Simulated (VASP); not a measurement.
Crystal: TiO2.

```
CELL_PARAMETERS angstrom
4.59984 0.00000 0.00000
0.00000 4.59984 0.00000
0.00000 0.00000 2.95921
ATOMIC_POSITIONS crystal
Ti 0.50000 0.50000 0.00000
Ti 0.00000 0.00000 0.50000
O 0.69568 0.69568 0.50000
O 0.80432 0.19568 0.00000
O 0.19568 0.80432 0.00000
O 0.30432 0.30432 0.50000
```

```yaml
Program: VASP 6.6.1
Task: relaxation of cell and atoms
Functional: PBE
Potentials_or_basis: VASP PAW PBE potentials, release 64 (Ti_sv, O)
Cutoff: 600 eV
k_mesh: 6 × 6 × 10
Occupations: gaussian, width 0.02 eV
Spin: no spin polarisation
Hubbard_terms: Ti d U = 4.0 eV
```

At the start: pressure 12.1 GPa; volume 10.44 Å³/atom.

Problem. How do energy, volume and symmetry change on relaxing?

Solution. Over 6 steps the energy falls by 19.5 meV/atom and the volume is 10.96 Å³/atom (+5.1 %); space group P4_2/mnm (No. 136, to 0.05 Å).

Step by step:
```tsv
step	energy change (eV)	largest force (eV/Å)	pressure (GPa)	volume (Å³)
1	0.0000	0.1344	12.10	62.61
2	0.0756	0.4231	-12.59	70.02
3	-0.1146	0.1546	-0.07	65.72
4	-0.1146	0.1497	0.14	65.65
5	-0.1170	0.0316	0.05	65.76
6	-0.1171	0.0009	0.05	65.79
```

Final structure:
```cif
data_structure
_symmetry_space_group_name_H-M 'P 1'
_symmetry_Int_Tables_number 1
_cell_length_a 4.6676
_cell_length_b 4.6676
_cell_length_c 3.0197
_cell_angle_alpha 90.000
_cell_angle_beta 90.000
_cell_angle_gamma 90.000
_cell_volume 65.79
loop_
_atom_site_label
_atom_site_type_symbol
_atom_site_fract_x
_atom_site_fract_y
_atom_site_fract_z
_atom_site_occupancy
Ti1 Ti 0.50000 0.50000 0.00000 1
Ti2 Ti 0.00000 0.00000 0.50000 1
O1 O 0.69489 0.69489 0.50000 1
O2 O 0.80511 0.19489 0.00000 1
O3 O 0.19489 0.80511 0.00000 1
O4 O 0.30511 0.30511 0.50000 1
```

Timing: the PBE+U cell relaxation behind this (6 atoms in its input) took 7.6 min on one MPI rank of Intel Xeon 6975P-C (Granite Rapids). Command: `mpirun -np 1 vasp_std > vasp.out`. The host was shared with other jobs.
